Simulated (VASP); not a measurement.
# Mo60S119 (a cell with a defect): single point with PBE

The system is Mo60S119 (a cell with a defect).

```xyz
179
Lattice="15.6116 0.0000 0.0000 0.0000 16.2241 0.0000 0.0000 0.0000 12.0827" Properties=species:S:1:pos:R:3 pbc="T T T"
Mo    0.0047    3.6082    3.0422
Mo    1.5686    0.9060    3.0396
Mo    0.0007    1.8048    9.0652
Mo    1.5625    4.5089    9.0600
Mo    0.0077    9.0083    3.0276
Mo    1.5796    6.3100    3.0320
Mo    0.0005    7.2127    9.0590
Mo    1.5612    9.9160    9.0576
Mo    0.0036   14.4189    3.0353
Mo    1.5697   11.7099    3.0273
Mo    0.0002   12.6202    9.0632
Mo    1.5619   15.3240    9.0644
Mo    3.1344    3.6218    3.0328
Mo    4.6872    0.9100    3.0318
Mo    3.1235    1.8041    9.0613
Mo    4.6850    4.5085    9.0570
Mo    3.1520    8.9950    3.0000
Mo    4.7359    6.3396    2.9626
Mo    3.1238    7.2125    9.0562
Mo    4.6836    9.9142    9.0559
Mo    3.1288   14.4160    3.0361
Mo    4.6933   11.6986    3.0281
Mo    3.1226   12.6189    9.0598
Mo    4.6839   15.3229    9.0621
Mo    6.2454    3.6397    3.0029
Mo    7.8036    0.9098    3.0317
Mo    6.2448    1.8033    9.0592
Mo    7.8049    4.5085    9.0570
Mo    6.2461    8.9510    2.9605
Mo    7.7554    6.3386    2.9624
Mo    6.2448    7.2114    9.0567
Mo    7.8060    9.9139    9.0557
Mo    6.2453   14.4184    3.0344
Mo    7.7969   11.6985    3.0283
Mo    6.2448   12.6179    9.0585
Mo    7.8058   15.3228    9.0621
Mo    9.3565    3.6213    3.0324
Mo   10.9223    0.9057    3.0395
Mo    9.3663    1.8040    9.0613
Mo   10.9272    4.5089    9.0600
Mo    9.3381    8.9949    2.9998
Mo   10.9110    6.3100    3.0316
Mo    9.3660    7.2124    9.0561
Mo   10.9284    9.9159    9.0576
Mo    9.3617   14.4158    3.0362
Mo   10.9207   11.7096    3.0274
Mo    9.3671   12.6188    9.0598
Mo   10.9278   15.3239    9.0644
Mo   12.4862    3.6081    3.0420
Mo   14.0512    0.9017    3.0404
Mo   12.4890    1.8046    9.0652
Mo   14.0507    4.5089    9.0628
Mo   12.4829    9.0080    3.0276
Mo   14.0512    6.3099    3.0390
Mo   12.4894    7.2126    9.0590
Mo   14.0506    9.9163    9.0609
Mo   12.4870   14.4186    3.0353
Mo   14.0509   11.7129    3.0282
Mo   12.4894   12.6200    9.0632
Mo   14.0508   15.3245    9.0662
S     0.0000    3.6064    7.4925
S     1.5607    0.9026    7.4934
S     0.0046    1.8029    4.6102
S     1.5749    4.5144    4.6072
S     0.0018    3.6095   10.6346
S     1.5633    0.9037   10.6355
S     0.0025    1.8046    1.4710
S     1.5632    4.5072    1.4680
S    -0.0006    9.0153    7.4879
S     1.5624    6.3110    7.4871
S     0.0160    7.2129    4.6033
S     1.5895    9.8971    4.5847
S     0.0012    9.0148   10.6308
S     1.5629    6.3126   10.6295
S     0.0040    7.2018    1.4641
S     1.5667    9.9101    1.4520
S    -0.0002   14.4241    7.4942
S     1.5602   11.7202    7.4890
S     0.0055   12.6086    4.5991
S     1.5676   15.3199    4.6056
S     0.0012   14.4223   10.6364
S     1.5625   11.7171   10.6318
S     0.0037   12.6177    1.4609
S     1.5668   15.3244    1.4682
S     3.1235    3.6067    7.4881
S     4.6832    0.9014    7.4900
S     3.1359    1.8188    4.6052
S     4.7302    4.5845    4.5727
S     3.1245    3.6084   10.6304
S     4.6845    0.9026   10.6325
S     3.1239    1.8117    1.4652
S     4.6730    4.5284    1.4293
S     3.1228    9.0143    7.4844
S     4.6868    6.3119    7.4827
S     3.2098    7.2116    4.5711
S     4.7275    9.8361    4.5689
S     3.1219    9.0150   10.6281
S     4.6844    6.3113   10.6265
S     3.1339    7.1880    1.4277
S     4.7087    9.9114    1.4263
S     3.1219   14.4230    7.4915
S     4.6834   11.7173    7.4862
S     3.1332   12.6000    4.6007
S     4.6879   15.3273    4.6034
S     3.1238   14.4205   10.6339
S     4.6841   11.7159   10.6290
S     3.1319   12.6147    1.4615
S     4.6855   15.3243    1.4645
S     6.2450    3.6065    7.4858
S     7.8065    0.9012    7.4902
S     6.2454    1.8370    4.5887
S     7.7611    4.5837    4.5727
S     6.2449    3.6061   10.6292
S     7.8051    0.9025   10.6324
S     6.2454    1.8085    1.4554
S     7.8181    4.5278    1.4289
S     6.2447    9.0103    7.4820
S     7.8028    6.3118    7.4826
S     7.7635    9.8360    4.5695
S     6.2448    9.0133   10.6257
S     7.8052    6.3115   10.6264
S     6.2460    7.2084    1.3734
S     7.7819    9.9124    1.4259
S     6.2449   14.4223    7.4904
S     7.8063   11.7171    7.4863
S     6.2451   12.6054    4.6012
S     7.8027   15.3270    4.6035
S     6.2448   14.4198   10.6327
S     7.8056   11.7157   10.6289
S     6.2452   12.6157    1.4631
S     7.8051   15.3240    1.4645
S     9.3662    3.6067    7.4881
S    10.9289    0.9025    7.4934
S     9.3550    1.8185    4.6052
S    10.9158    4.5142    4.6067
S     9.3653    3.6082   10.6305
S    10.9263    0.9035   10.6355
S     9.3671    1.8110    1.4649
S    10.9280    4.5069    1.4677
S     9.3669    9.0142    7.4844
S    10.9275    6.3109    7.4871
S     9.2807    7.2115    4.5709
S    10.9008    9.8964    4.5845
S     9.3676    9.0148   10.6280
S    10.9269    6.3126   10.6295
S     9.3564    7.1880    1.4270
S    10.9239    9.9097    1.4520
S     9.3678   14.4229    7.4914
S    10.9294   11.7200    7.4890
S     9.3573   12.6000    4.6007
S    10.9229   15.3196    4.6056
S     9.3660   14.4204   10.6339
S    10.9271   11.7170   10.6319
S     9.3584   12.6146    1.4617
S    10.9238   15.3241    1.4682
S    12.4897    3.6062    7.4926
S    14.0507    0.9031    7.4955
S    12.4861    1.8028    4.6102
S    14.0511    4.5099    4.6112
S    12.4881    3.6093   10.6345
S    14.0507    0.9041   10.6374
S    12.4884    1.8042    1.4708
S    14.0513    4.5050    1.4711
S    12.4902    9.0152    7.4880
S    14.0508    6.3104    7.4897
S    12.4744    7.2126    4.6032
S    14.0511    9.9085    4.5956
S    12.4885    9.0146   10.6308
S    14.0508    6.3131   10.6323
S    12.4869    7.2018    1.4639
S    14.0511    9.9088    1.4591
S    12.4900   14.4240    7.4943
S    14.0506   11.7201    7.4917
S    12.4847   12.6083    4.5993
S    14.0511   15.3174    4.6060
S    12.4886   14.4222   10.6363
S    14.0506   11.7178   10.6342
S    12.4866   12.6175    1.4608
S    14.0511   15.3234    1.4674
```

```
Program                : VASP 6.6.1
Task                   : single point
Functional             : PBE
Potentials or basis    : VASP PAW PBE potentials, release 64 (Mo_sv, S)
Cutoff                 : 400 eV
k mesh                 : 1 × 1 × 1
Occupations            : fermi-dirac, width 0.01 eV
Spin                   : no spin polarisation
Dipole correction      : no
Charge                 : 2
Further INCAR settings : LREAL = Auto; ALGO = Normal; EDIFF = 1e-06; NBANDS = 872; NELECT = 1552.0
```

```json
{
 "Largest force": "0.028 eV/Å"
}
```

Levels at points of the mesh, in eV from the Fermi level:
```
           k point  band 773  band 774  band 775  band 776  band 777  band 778  band 779  band 780
(0.00, 0.00, 0.00)     -0.49     -0.38     -0.38     -0.34      0.31      0.90      0.92      1.19
```

Wall time 9.1 min on 1 × NVIDIA H100 80GB with 1 thread of AMD EPYC 7R13 Processor (Zen 3) (shared host), peak memory 2.4 GiB.

Caveat: the k points lie up to 0.52 Å⁻¹ apart; the cell carries a net charge on a neutralising background, which shifts energy and pressure; the cell is charged against a uniform background, so pressure and absolute levels hang on convention.
